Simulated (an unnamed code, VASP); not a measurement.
## CuO in VASP and in the unnamed code

```
Cu O
1.0
     2.34465   -1.71340    0.00000
     2.34465    1.71340    0.00000
    -0.86055    0.00000    5.05944
Cu O
2 2
Direct
  0.00320 0.49680 0.00000
  0.49680 0.00320 0.50000
  0.57140 0.40560 0.25370
  0.40560 0.57140 0.75370
```

Alike in both runs: task single point; functional PBE; k mesh 16 × 16 × 8; occupations fermi-dirac, width 0.02 eV; no spin polarisation.

```csv
,VASP,unnamed code
version,VASP 6.6.1,unnamed code
potentials or method,"VASP PAW PBE potentials, release 64 (Cu, O)","scalar-relativistic, plane waves, PAW"
plane-wave cutoff (eV),520,420
valence electrons in the cell,34,50
```

The unnamed code gave:

* gap on the k mesh at the Fermi level (eV): none
* pressure (GPa): 5.7
* traceless stress, the component that is largest in VASP (GPa): -1.72
* rms of the force components (eV/Å): 0.432

Q: Which values does VASP return?

A: gap on the k mesh at the Fermi level (eV): none; pressure (GPa): 6.4; traceless stress, the component that is largest in VASP (GPa): -1.81; rms of the force components (eV/Å): 0.443.

Atom by atom the forces differ by 0.024 eV/Å (rms over components). A gap of «none» marks a metal or a gap that the smearing closes. With one functional, cell and mesh, what is left measures potentials, basis and numerics. VASP's potentials hold 34 valence electrons a cell and the unnamed code's 50, so a difference there can come from the potentials and not from the codes.

How long it took:

- unnamed code: 48 s of wall time on 1 thread of an Arm Neoverse V2, started by `dft run input.yaml --threads 1 --pin off --max-ram 2560MiB --backend cpu --events-out ev --progress --plain --runs-dir out`.

Each run was timed once on a host shared with other jobs, which can slow it. A run may also have computed things that aren't shown. The unnamed code was a development build.
